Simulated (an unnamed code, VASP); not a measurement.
# Two plane-wave programs on Zr2AlN3

```
Zr Al N
1.0
     3.35767    0.00000    0.00000
    -1.67883    2.90782    0.00000
     0.00000    0.00000    8.22457
Zr Al N
2 1 3
Direct
  0.66667 0.33333 0.33333
  0.33333 0.66667 0.66667
  0.00000 0.00000 0.00000
  0.33333 0.66667 0.16667
  0.00000 0.00000 0.50000
  0.66667 0.33333 0.83333
```

Alike in both runs: task single point; functional PBE; k mesh 6 × 6 × 2; occupations gaussian, width 0.1 eV; no spin polarisation.

|  | VASP | unnamed code |
| --- | --- | --- |
| version | VASP 6.6.1 | unnamed code |
| potentials or method | VASP PAW PBE potentials, release 64 (Zr_sv, Al, N) | scalar-relativistic, plane waves, PAW |
| plane-wave cutoff (eV) | 520 | 420 |
| valence electrons in the cell | 42 | 42 |

The unnamed code gave:

| Quantity | Value |
| --- | --- |
| gap on the k mesh at the Fermi level (eV) | none |
| pressure (GPa) | -27.6 |
| traceless stress, the component that is largest in VASP (GPa) | 1.83 |
| rms of the force components (eV/Å) | 0.642 |

**Question.** Which values does VASP return?

**Answer.** gap on the k mesh at the Fermi level (eV): none; pressure (GPa): -27.5; traceless stress, the component that is largest in VASP (GPa): 1.82; rms of the force components (eV/Å): 0.644.

Atom by atom the forces differ by 0.003 eV/Å (rms over components). A gap of «none» marks a metal or a gap that the smearing closes.

The k mesh is coarse, so the values compare programs but aren't converged.

Run times:

- unnamed code: 3.7 s of wall time on 1 thread of an Intel Xeon at 2.5 GHz (Skylake/Cascade Lake), started by `dft run input.yaml --threads 1 --pin off --max-ram 2560MiB --backend cpu --events-out ev --progress --plain --runs-dir out`.

Each time is that of a single run on a shared host, so it is rough. A time includes anything else that the run computed. The unnamed code was a development build.
